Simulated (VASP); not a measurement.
Write the native input for VASP 6.6.1 that does the following.

```
Task                   : single point
Functional             : LDA
Potentials or basis    : VASP PAW LDA potentials, release 64 (Pd, C, O)
Cutoff                 : 520 eV
k mesh                 : 6 × 12 × 1
Occupations            : gaussian, width 0.1 eV
Spin                   : no spin polarisation
Dipole correction      : yes
Further INCAR settings : ALGO = Fast; EDIFF = 1e-07; NBANDS = 56
```

The structure of Pd8CO lies in POSCAR:

```
Pd8CO
1.0
    5.4290948871      0.0000000000      0.0000000000
   -1.3572737218      2.3508670459      0.0000000000
    0.0000000000      0.0000000000     26.7992561193
Pd C O
8 1 1
Direct
    0.3333333333      0.3333333333      0.3171729828
    0.8333333333      0.3333333333      0.3171729828
    0.6666666667      0.6666666667      0.3998774689
    0.1666666667      0.6666666667      0.3998774689
    0.0016657605      0.0016657605      0.4837043674
    0.5020088835      0.0020088835      0.4822026472
    0.3366259552      0.3366259552      0.5665639072
    0.8398703673      0.3398703673      0.5689611367
    0.6533082239      0.6533082239      0.6170985933
    0.6449876278      0.6449876278      0.6605445422
```

These files were run (other wordings do the same):

INCAR

```
SYSTEM = Pd8CO
PREC = Accurate
ENCUT = 520
EDIFF = 1E-7
ISMEAR = 0
SIGMA = 0.1
LREAL = .False.
LASPH = .True.
NELM = 60
ALGO = Fast
ISIF = 2
LWAVE = .False.
LCHARG = .False.
LDIPOL = .True.
IDIPOL = 3
DIPOL = 0.5 0.5 0.481
GGA = CA
NBANDS = 56
```

KPOINTS

```
regular mesh
0
Gamma
  6 12 1
  0 0 0
```

Potentials or basis: VASP PAW LDA potentials, release 64 (Pd, C, O).

The run is started by

```bash
$ cat potpaw_LDA.64/Pd/POTCAR potpaw_LDA.64/C/POTCAR potpaw_LDA.64/O/POTCAR > POTCAR
$ mpirun -np 1 vasp_std > vasp.out
```

It gave:

| Property | Result |
| --- | --- |
| Largest force | 0.877 eV/Å |
| Band gap on the k mesh | zero (bands 45 and 46 overlap by 1.67 eV) |

Wall time 15 min on 1 thread of Intel(R) Xeon(R) Platinum 8488C (Sapphire Rapids), with other jobs on the host, peak memory 0.56 GiB.
